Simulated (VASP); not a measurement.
Here is a VASP 6.6.1 calculation.

INCAR

```
SYSTEM = Zn2SbO3
PREC = Accurate
ENCUT = 520
EDIFF = 1E-7
ISMEAR = 0
SIGMA = 0.1
LREAL = .FALSE.
LASPH = .TRUE.
NELM = 80
ALGO = Normal
ISIF = 2
LWAVE = .FALSE.
LCHARG = .FALSE.
GGA = PE
NBANDS = 32
```

File KPOINTS:

```
Automatic mesh
0
G
  12 12 14
  0 0 0
```

The input POSCAR:

```
Zn2SbO3
1.0
    5.5410610622      0.0000000000      0.0000000000
   -2.7705305311      4.7986996438      0.0000000000
    0.0000000000      0.0000000000      2.8125800902
Zn Sb O
2 1 3
Direct
    0.6666666667      0.3333333333      0.0000000000
    0.3333333333      0.6666666667      0.0000000000
    0.0000000000      0.0000000000      0.0000000000
    0.5000000000      0.0000000000      0.5000000000
    0.0000000000      0.5000000000      0.5000000000
    0.5000000000      0.5000000000      0.5000000000
```

Potentials or basis: VASP PAW PBE potentials, release 64 (Zn, Sb, O).

Launch:

```console
$ cat potpaw_PBE.64/Zn/POTCAR potpaw_PBE.64/Sb/POTCAR potpaw_PBE.64/O/POTCAR > POTCAR
$ mpirun -np 1 vasp_std > vasp.out
```

(1) Estimate the band gap on the k mesh.

(2) Estimate the pressure.

Answers

(1) zero (an odd number of electrons rules out a gap without spin polarisation).

(2) 0.5 GPa.

Caveat: spin-orbit coupling is left out, which moves the levels of the heavy elements; an odd number of electrons without spin polarisation forces a metal; a magnetic or distorted state may lie lower.

Run time: the PBE single point behind this (6 atoms in its input) took 4.4 min of wall time on one MPI rank of AMD EPYC 9R45 (Zen 5). The host was shared, so the time is rough.
